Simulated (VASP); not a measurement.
# Ru (P6_3/mmc) in VASP: notebook, part 2 of 2

VASP 6.6.1. The steps go on from the part before.

**6. Single point, PBE**

This run uses another cell than the first one, of 15.41 Å³/atom.

The input, INCAR:

```
SYSTEM = Ru
PREC = Accurate
ENCUT = 520
EDIFF = 1E-6
ISMEAR = 0
SIGMA = 0.15
LREAL = .False.
LASPH = .True.
NELM = 60
ALGO = Fast
ISIF = 2
LWAVE = .False.
LCHARG = .True.
GGA = PE
LELF = .True.
LVHAR = .True.
NBANDS = 21
```

The input, KPOINTS:

```
Automatic mesh
0
Gamma
  18 18 10
  0 0 0
```

The input, POSCAR:

```
Ru
1.0
    2.7197977385      0.0000000000      0.0000000000
   -1.3598988693      2.3554139347      0.0000000000
    0.0000000000      0.0000000000      4.8123000000
Ru
2
Direct
    0.3333333333      0.6666666667      0.2500000000
    0.6666666667      0.3333333333      0.7500000000
```

Potentials or basis: VASP PAW PBE potentials, release 64 (Ru_pv).

Command:

```bash
$ cat potpaw_PBE.64/Ru_pv/POTCAR > POTCAR
$ mpirun -np 1 vasp_std > vasp.out
```

OUTCAR:

```text
SYSTEM = Ru
   PREC = Accurate
   ENCUT = 520
   EDIFF = 1E-6
   ISMEAR = 0
   LREAL = .False.
   LASPH = .True.
   NELM = 60
   ISIF = 2
   GGA = PE

 ion  position               nearest neighbor table
   1  0.333  0.667  0.250-   2 2.87   2 2.87   2 2.87   2 2.87   2 2.87   2 2.87
   2  0.667  0.333  0.750-   1 2.87   1 2.87   1 2.87   1 2.87   1 2.87   1 2.87

  LATTYP: Found a hexagonal cell.
 ALAT       =     2.7197977385
 C/A-ratio  =     1.7693595122

  Lattice vectors:

 A1 = (   2.7197977385,   0.0000000000,   0.0000000000)
 A2 = (  -1.3598988693,   2.3554139347,   0.0000000000)
 A3 = (   0.0000000000,   0.0000000000,   4.8123000000)

Analysis of symmetry for initial positions (statically):
=====================================================================
 Subroutine PRICEL returns:
 Original cell was already a primitive cell.

 Routine SETGRP: Setting up the symmetry group for a
 hexagonal supercell.

 Subroutine GETGRP returns: Found 24 space group operations
 (whereof 12 operations were pure point group operations)
 out of a pool of 24 trial point group operations.

[... 156 lines left out ...]

 Free energy of the ion-electron system (eV)
  ---------------------------------------------------
  ext. energy  EPLUGINS =         0.00000000
  ---------------------------------------------------
  free energy    TOTEN  =       -17.90031297 eV

  energy without entropy =      -17.87834020  energy(sigma->0) =      -17.88932658

 E-fermi :  10.6719     XC(G=0): -13.3374

 val. band max:       10.6634612234   @ k =   0.2778   0.2778   0.2000
 cond. band min:      10.6755996901   @ k =   0.3889   0.1111   0.5000
 fundamental gap:      0.0121384667
 Fermi energy:        10.6719044587

 k-point     1 :       0.0000    0.0000    0.0000
  band No.  band energies     occupation
      1     -32.4436      2.00000
      2     -31.8888      2.00000
      3     -31.8322      2.00000
      4     -31.8322      2.00000
      5     -31.7728      2.00000
      6     -31.7728      2.00000
[... 565 lines left out ...]
     20      20.6239      0.00000
     21      22.9238      0.00000

 [... further k-points ...]
[... 5 lines left out ...]
  --------------------------------------------------------------------------------------
  -------------------------------------------------------------------------------------
  Total       -2.3762043     -2.3762043     -9.0871897      0.0000000      0.0000000     -0.0000000
  in kB     -123.4917148   -123.4917148   -472.2626871      0.0000000      0.0000000     -0.0000000
  external PRESSURE =    -239.7487056 kB  Pullay stress =       0.0000000 kB

 VOLUME and BASIS-vectors are now :
 -----------------------------------------------------------------------------
  energy-cutoff  :      520.00
  volume of cell :       30.83
      direct lattice vectors                 reciprocal lattice vectors
     2.719797739  0.000000000  0.000000000     0.367674399  0.212276913  0.000000000
    -1.359898869  2.355413935  0.000000000     0.000000000  0.424553827  0.000000000
     0.000000000  0.000000000  4.812300000     0.000000000  0.000000000  0.207800844

 POSITION                                       TOTAL-FORCE (eV/Angst)
 -----------------------------------------------------------------------------------
     -0.00000      1.57028      1.20307         0.000000      0.000000      0.000000
      1.35990      0.78514      3.60922        -0.000000      0.000000      0.000000
 -----------------------------------------------------------------------------------
    total drift:                                0.000000     -0.000000      0.000000

  FREE ENERGIE OF THE ION-ELECTRON SYSTEM (eV)
  ---------------------------------------------------
  free  energy   TOTEN  =       -17.9003129704 eV

  energy  without entropy=      -17.8783401990  energy(sigma->0) =      -17.88932658
```

OSZICAR:

```text
N       E                     dE             d eps       ncg     rms          rms(c)
DAV:   1     0.283238353980E+03    0.28324E+03   -0.17544E+04  9348   0.145E+03
DAV:   2    -0.135714550761E+02   -0.29681E+03   -0.28820E+03  9584   0.435E+02
DAV:   3    -0.192575508048E+02   -0.56861E+01   -0.56397E+01 10889   0.669E+01
DAV:   4    -0.193011727605E+02   -0.43622E-01   -0.43589E-01 11981   0.558E+00
DAV:   5    -0.193016760545E+02   -0.50329E-03   -0.49973E-03 10863   0.520E-01    0.135E+01
RMM:   6    -0.179540149546E+02    0.13477E+01   -0.32619E+00  9490   0.147E+01    0.289E+00
RMM:   7    -0.179060759720E+02    0.47939E-01   -0.28140E-01  9991   0.372E+00    0.853E-01
RMM:   8    -0.179007393726E+02    0.53366E-02   -0.18743E-02 10430   0.127E+00    0.344E-01
RMM:   9    -0.179002877427E+02    0.45163E-03   -0.21629E-03 10546   0.397E-01    0.407E-02
RMM:  10    -0.179003121993E+02   -0.24457E-04   -0.29194E-04 11012   0.134E-01    0.137E-02
RMM:  11    -0.179003144406E+02   -0.22412E-05   -0.50883E-05 11534   0.571E-02    0.564E-03
RMM:  12    -0.179003114305E+02    0.30101E-05   -0.92106E-06 10799   0.224E-02    0.302E-03
RMM:  13    -0.179003128016E+02   -0.13711E-05   -0.12498E-06  7452   0.109E-02    0.966E-04
RMM:  14    -0.179003129704E+02   -0.16879E-06   -0.33445E-07  6074   0.463E-03
   1 F= -.17900313E+02 E0= -.17889327E+02  d E =-.219728E-01
```

Run time: 71 s. Hardware: 1 thread of Intel Xeon Platinum 8488C (Sapphire Rapids), shared host; peak memory 0.22 GiB.

What came out:

```yaml
Free_energy: -17.9003 eV
Pressure: -24.0 GPa
Band_gap_on_the_k_mesh: zero (bands 14 and 15 overlap by 2.21 eV)
```

Stress tensor (GPa, compression positive):
```
-12.35   0.00   0.00
  0.00 -12.35   0.00
  0.00   0.00 -47.23
```

Levels at points of the mesh, in eV from the Fermi level:
| k point | band 12 | band 13 | band 14 | band 15 | band 16 | band 17 |
| --- | --- | --- | --- | --- | --- | --- |
| (0.00, 0.00, 0.00) | -1.73 | -1.73 | -0.46 | -0.46 | 0.17 | 0.99 |
| (0.50, 0.00, 0.00) | -1.68 | -1.20 | 1.16 | 1.71 | 1.88 | 3.62 |
| (0.00, 0.00, 0.50) | -2.07 | -2.07 | -2.07 | 0.47 | 0.47 | 0.47 |
| (0.50, 0.00, 0.50) | -0.54 | 0.39 | 0.39 | 1.81 | 1.81 | 3.01 |

Caveat: the stress differs along the axes, from -47 to -12 GPa.

**7. The runs side by side**

```tsv
cell	further INCAR settings	gap on the mesh (eV)	pressure (GPa)
a = 2.720, b = 2.720, c = 4.640 Å, angles 90.0, 90.0, 120.0°, 2 atoms	ALGO = Fast; EDIFF = 1e-06; NBANDS = 21	none	-18.8
a = 2.783, b = 2.783, c = 4.468 Å, angles 90.0, 90.0, 120.0°, 2 atoms	ALGO = Fast; EDIFF = 1e-07; NBANDS = 21	none	-21.7
a = 2.910, b = 2.910, c = 4.125 Å, angles 90.0, 90.0, 120.0°, 2 atoms	ALGO = Fast; EDIFF = 1e-06; NBANDS = 21	none	-19.2
a = 2.847, b = 2.847, c = 4.297 Å, angles 90.0, 90.0, 120.0°, 2 atoms	ALGO = Fast; EDIFF = 1e-06; NBANDS = 21	none	-21.8
a = 2.720, b = 2.720, c = 4.812 Å, angles 90.0, 90.0, 120.0°, 2 atoms	ALGO = Fast; EDIFF = 1e-06; NBANDS = 21	none	-24.0
```

Alike in all rows: task single point; level PBE; potentials or basis VASP PAW PBE potentials, release 64 (Ru_pv); no spin polarisation; k mesh 18 × 18 × 10; cutoff (eV) 520; smearing gaussian 0.15 eV.

Caveats: the stress differs along the axes, from -37 to -10 GPa (at least some runs); the stress differs along the axes, from -26 to -19 GPa (at least some runs); the stress differs along the axes, from -29 to 0 GPa (at least some runs); the stress differs along the axes, from -26 to -13 GPa (at least some runs); the stress differs along the axes, from -47 to -12 GPa (at least some runs).

Absolute energies hang on the potentials; compare differences alone.
